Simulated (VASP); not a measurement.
A run of VASP 6.6.1:

POSCAR

```
CaF2
1.0
    0.0000000000      2.7310000000      2.7310000000
    2.7310000000      0.0000000000      2.7310000000
    2.7310000000      2.7310000000      0.0000000000
Ca F
1 2
Direct
    0.0000000000      0.0000000000      0.0000000000
    0.7500000000      0.7500000000      0.7500000000
    0.2500000000      0.2500000000      0.2500000000
```

The input INCAR.step1:

```
SYSTEM = CaF2
PREC = Accurate ; ENCUT = 580
EDIFF = 1E-5 ; ISMEAR = -1
SIGMA = 0.05 ; LREAL = .False.
LASPH = .True. ; NELM = 120
ALGO = Normal ; ISIF = 2
LWAVE = .True. ; LCHARG = .False.
NBANDS = 19 ; GGA = PE
GGA_COMPAT = .False.
```

INCAR.step2

```
SYSTEM = CaF2
PREC = Accurate ; ENCUT = 580
EDIFF = 1E-6 ; ISMEAR = -1
SIGMA = 0.05 ; LREAL = .False.
LASPH = .True. ; NELM = 120
ALGO = Normal ; ISIF = 2
LWAVE = .False. ; LCHARG = .False.
METAGGA = R2SCAN ; LHFCALC = .True.
AEXX = 0.5 ; LMIXTAU = .True.
PRECFOCK = Normal ; NBANDS = 19
ISTART = 1 ; GGA_COMPAT = .False.
```

File KPOINTS:

```
regular mesh
0
Gamma
  4 4 4
  0 0 0
```

Potentials or basis: VASP PAW PBE potentials, release 64 (Ca_sv, F).

Command:

```console
$ cat potpaw_PBE.64/Ca_sv/POTCAR potpaw_PBE.64/F/POTCAR > POTCAR
$ cp INCAR.step1 INCAR
$ mpirun -np 1 vasp_std > vasp.out
$ cp INCAR.step2 INCAR
$ mpirun -np 1 vasp_std > vasp.out
```

Hardware: 1 thread of Oxide Virtual Turin-like Processor (shared host).

How long does it take, and how much memory?

It took 26 min on 1 thread of Oxide Virtual Turin-like Processor, on a shared host, peak memory 0.16 GiB. Counts: k points 8.
